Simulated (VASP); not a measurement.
# Te2Pd in VASP: notebook

The runs below take Te2Pd through single point, with PBE+D3(BJ).

Program: VASP 6.6.1. These are calculated values, not measurements. Logs are shortened: lines on timing, memory, paths and dates and some standing lists are left out, and cuts for length are marked.

**1. The cell of the first run**

The cell holds a slab with vacuum, 3 atoms: a = 3.862 Å, b = 3.862 Å, c = 32.000 Å, α = 90.00°, β = 90.00°, γ = 120.00°.

**2. Single point, PBE+D3(BJ)**

The input, INCAR:

```
PREC = Accurate
ENCUT = 400
EDIFF = 1E-6
ISMEAR = 0
SIGMA = 0.01
LREAL = F
LASPH = T
NELM = 120
ALGO = Normal
ISIF = 2
LWAVE = F
LCHARG = F
LDIPOL = T
IDIPOL = 3
DIPOL = 0.5 0.5 0.500
GGA = PE
IVDW = 12
NBANDS = 18
GGA_COMPAT = F
NELMDL = -8
```

The input, KPOINTS:

```
regular mesh
0
Gamma
  12 12 1
```

The input, POSCAR:

```
Te2Pd
1.0
    3.8620000000      0.0000000000      0.0000000000
   -1.9310000000      3.3445901094      0.0000000000
    0.0000000000      0.0000000000     32.0000000000
Pd Te
1 2
Direct
    0.0000000000      0.0000000000      0.5000000000
    0.3333333333      0.6666666667      0.5453750000
    0.6666666667      0.3333333333      0.4546250000
```

Potentials or basis: VASP PAW PBE potentials, release 64 (Pd, Te).

Run with:

```sh
> cat potpaw_PBE.64/Pd/POTCAR potpaw_PBE.64/Te/POTCAR > POTCAR
> mpirun -np 1 vasp_std > vasp.out
```

OUTCAR:

```text
PREC = Accurate
   ENCUT = 400
   EDIFF = 1E-6
   ISMEAR = 0
   LREAL = F
   LASPH = T
   NELM = 120
   ISIF = 2
   GGA = PE
   IVDW = 12
   NELMDL = -8
 IVDW          = 12

 ion  position               nearest neighbor table
   1  0.000  0.000  0.500-   2 2.66   3 2.66   2 2.66   3 2.66   3 2.66   2 2.66
   2  0.333  0.667  0.545-   1 2.66   1 2.66   1 2.66   3 3.66   3 3.66   3 3.66
   3  0.667  0.333  0.455-   1 2.66   1 2.66   1 2.66   2 3.66   2 3.66   2 3.66

  LATTYP: Found a hexagonal cell.
 ALAT       =     3.8620000000
 C/A-ratio  =     8.2858622475

  Lattice vectors:

 A1 = (   3.8620000000,   0.0000000000,   0.0000000000)
 A2 = (  -1.9310000000,   3.3445901094,   0.0000000000)
 A3 = (   0.0000000000,   0.0000000000,  32.0000000000)

Analysis of symmetry for initial positions (statically):
=====================================================================
 Subroutine PRICEL returns:
 Original cell was already a primitive cell.

 Routine SETGRP: Setting up the symmetry group for a
 hexagonal supercell.

 Subroutine GETGRP returns: Found 12 space group operations
 (whereof 12 operations were pure point group operations)
 out of a pool of 24 trial point group operations.

The static configuration has the point symmetry D_3d.

Analysis of symmetry for dynamics (positions and initial velocities):
=====================================================================
 Subroutine PRICEL returns:
 Original cell was already a primitive cell.

 Routine SETGRP: Setting up the symmetry group for a
 hexagonal supercell.

 Subroutine GETGRP returns: Found 12 space group operations
 (whereof 12 operations were pure point group operations)
 out of a pool of 24 trial point group operations.

The dynamic configuration has the point symmetry D_3d.

 Subroutine INISYM returns: Found 12 space group operations
 (whereof 12 operations are pure point group operations),
 and found     1 'primitive' translations

----------------------------------------------------------------------------------------

                                     Primitive cell

  volume of cell :     413.3378

  direct lattice vectors                    reciprocal lattice vectors
     3.862000000  0.000000000  0.000000000     0.258933195  0.149495150  0.000000000
    -1.931000000  3.344590109  0.000000000     0.000000000  0.298990300  0.000000000
     0.000000000  0.000000000 32.000000000     0.000000000  0.000000000  0.031250000
[... 85 lines left out ...]
   NFREE  =      0    steps in history (QN), initial steepest desc. (CG)
   ISIF   =      2    stress and relaxation
   ISYM   =      2    0-nonsym 1-usesym 2-fastsym
   POTIM  = 0.5000    time-step for ionic-motion
   TEBEG  =    0.0;   TEEND  =   0.0 temperature during run
   PSTRESS=    0.0 pullay stress
   NELECT =      22.0000    total number of electrons
   NUPDOWN=      -1.0000    fix difference up-down
   EMIN   =  10.00;   EMAX   =-10.00  energy-range for DOS
   EFERMI =   0.00;   METHOD = LEGACY
   ISMEAR =     0;   SIGMA  =   0.01  broadening in eV -4-tet -1-fermi 0-gaus
   EFERMI_NEDOS =   21; number of points for ismear=-14 and -15
   IALGO  =     38    algorithm
   IMIX   =      4    mixing-type and parameters
     AMIX     =   0.40;   BMIX     =  1.00
     AMIX_MAG =   1.60;   BMIX_MAG =  1.00
  volume/ion in A,a.u.               =     137.78       929.78
  Fermi-wavevector in a.u.,A,eV,Ry     =   0.615811  1.163714  5.159642  0.379223
  Thomas-Fermi vector in A             =   1.673314
   LORBIT       =      0    0 simple, 1 ext, 2 COOP (PROOUT), +10 PAW based schemes
   GGA     = PE    functional components
   LHFCALC =     F    Hartree Fock is set to
   AEXX    =    0.0000 exact exchange contribution
   IVDW    =    12    specifies the selected vdW correction
   LEPSILON=     F    determine dielectric tensor
   LRPA    =     F    only Hartree local field effects (RPA)
 non-spin polarized calculation
 Gauss-broadening in eV      SIGMA  =   0.01
  energy-cutoff  :      400.00
  volume of cell :      413.34
 maximum number of plane-waves:      7545
 NGX is ok and might be reduce to    28
   NGX = 13   NGY = 13   NGZ =105

 number of electron      21.9999989 magnetization

 dipolmoment           0.000000      0.000000     -0.000000 electrons x Angstroem

 Free energy of the ion-electron system (eV)
  ---------------------------------------------------
  ext. energy  EPLUGINS =         0.00000000
  ---------------------------------------------------
  free energy    TOTEN  =       -12.14521320 eV

  energy without entropy =      -12.14499895  energy(sigma->0) =      -12.14510607

 E-fermi :  -2.1206     XC(G=0):  -2.3013

 val. band max:       -2.2077577656   @ k =   0.2500   0.2500   0.0000
 cond. band min:      -2.1175506597   @ k =   0.0833   0.0000   0.0000
 fundamental gap:      0.0902071059
 Fermi energy:        -2.1205963617

 k-point     1 :       0.0000    0.0000    0.0000
  band No.  band energies     occupation
      1     -15.1747      2.00000
      2     -13.5826      2.00000
      3      -7.6148      2.00000
      4      -7.3252      2.00000
      5      -7.3252      2.00000
      6      -5.9719      2.00000
[... 376 lines left out ...]
      5      -7.3027      2.00000
      6      -6.2537      2.00000
[... 10 lines left out ...]
     17       4.7708      0.00000
     18       5.7333      0.00000

------------------------ aborting loop because EDIFF is reached ----------------------------------------

 vacuum level on the upper side and lower side of the slab       (xc-potential included)        -0.094        -0.094

 Edisp (eV)   -1.04035

 E8    (eV) :    -0.5023

  FORCE on cell =-STRESS in cart. coord.  units (eV):
  Direction    XX          YY          ZZ          XY          YZ          ZX
  --------------------------------------------------------------------------------------
  -------------------------------------------------------------------------------------
  Total       1.33684     1.33684     0.61071     0.00000     0.00000     0.00000
  in kB       5.18185     5.18185     2.36723     0.00000     0.00000     0.00000
  external pressure =        4.24 kB  Pullay stress =        0.00 kB

 VOLUME and BASIS-vectors are now :
 -----------------------------------------------------------------------------
  energy-cutoff  :      400.00
  volume of cell :      413.34
      direct lattice vectors                 reciprocal lattice vectors
     3.862000000  0.000000000  0.000000000     0.258933195  0.149495150  0.000000000
    -1.931000000  3.344590109  0.000000000     0.000000000  0.298990300  0.000000000
     0.000000000  0.000000000 32.000000000     0.000000000  0.000000000  0.031250000

 POSITION                                       TOTAL-FORCE (eV/Angst)
 -----------------------------------------------------------------------------------
      0.00000      0.00000     16.00000         0.000000      0.000000      0.000000
     -0.00000      2.22973     17.45200         0.000000     -0.000000      0.230048
      1.93100      1.11486     14.54800        -0.000000      0.000000     -0.230048
 -----------------------------------------------------------------------------------
    total drift:                               -0.000000     -0.000000      0.000000

  FREE ENERGIE OF THE ION-ELECTRON SYSTEM (eV)
  ---------------------------------------------------
  free  energy   TOTEN  =       -13.1855655846 eV

  energy  without entropy=      -13.1853513314  energy(sigma->0) =      -13.18545846

 vacuum level on the upper side and lower side of the slab         2.205         2.205
```

OSZICAR:

```text
N       E                     dE             d eps       ncg     rms          rms(c)
DAV:   1     0.148512777183E+03    0.14851E+03   -0.55632E+03   684   0.671E+02
DAV:   2     0.110073821362E+01   -0.14741E+03   -0.13818E+03  1058   0.139E+02
DAV:   3    -0.122312734450E+02   -0.13332E+02   -0.13199E+02   808   0.524E+01
[... 17 lines left out ...]
DAV:  21    -0.121451995095E+02   -0.37280E-04   -0.15588E-06   648   0.337E-03    0.388E-03
DAV:  22    -0.121452055723E+02   -0.60628E-05   -0.10358E-07   710   0.122E-03    0.359E-03
DAV:  23    -0.121452103131E+02   -0.47408E-05   -0.16220E-07   654   0.319E-03    0.787E-04
DAV:  24    -0.121452128055E+02   -0.24924E-05   -0.48531E-08   676   0.671E-04    0.102E-03
DAV:  25    -0.121452131988E+02   -0.39331E-06   -0.63334E-09   704   0.619E-04
   1 F= -.13185566E+02 E0= -.13185458E+02  d E =-.214253E-03
```

stdout:

```text
POSCAR found type information on POSCAR PdTe
 POSCAR found :  2 types and       3 ions
 scaLAPACK will be used
 LDA part: xc-table for (Slater+PW92), standard interpolation
 POSCAR, INCAR and KPOINTS ok, starting setup
 FFT: planning ... GRIDC
 FFT: planning ... GRID_SOFT
 FFT: planning ... GRID
 WAVECAR not read
 entering main loop
```

Wall time 3.3 min (1 thread of Intel Xeon 8481C, shared host); peak memory 0.47 GiB.

Results:

```yaml
Free_energy: -13.1856 eV
Largest_force: 0.230 eV/Å
Band_gap_on_the_k_mesh: zero (bands 11 and 12 overlap by 0.19 eV)
Dispersion_energy_per_atom: -0.347 eV
```

Forces on the atoms (eV/Å):
```
Pd   0.000  0.000  0.000
Te   0.000  0.000  0.230
Te   0.000  0.000 -0.230
```

Levels at points of the mesh, in eV from the Fermi level:
```
           k point  band 7  band 8  band 9  band 10  band 11  band 12  band 13  band 14  band 15  band 16
(0.00, 0.00, 0.00)   -3.85   -2.46   -1.21     0.10     0.10     1.80     1.80     3.65     3.91     4.41
(0.50, 0.00, 0.00)   -3.49   -3.46   -2.92    -2.13    -2.00     0.92     1.38     3.48     4.79     5.50
```

Caveat: spin-orbit coupling is left out, which moves the levels of the heavy elements.

(Part 1 of 2 ends here.)

The gap in the log of VASP goes by the Fermi energy; the results here count the filled bands.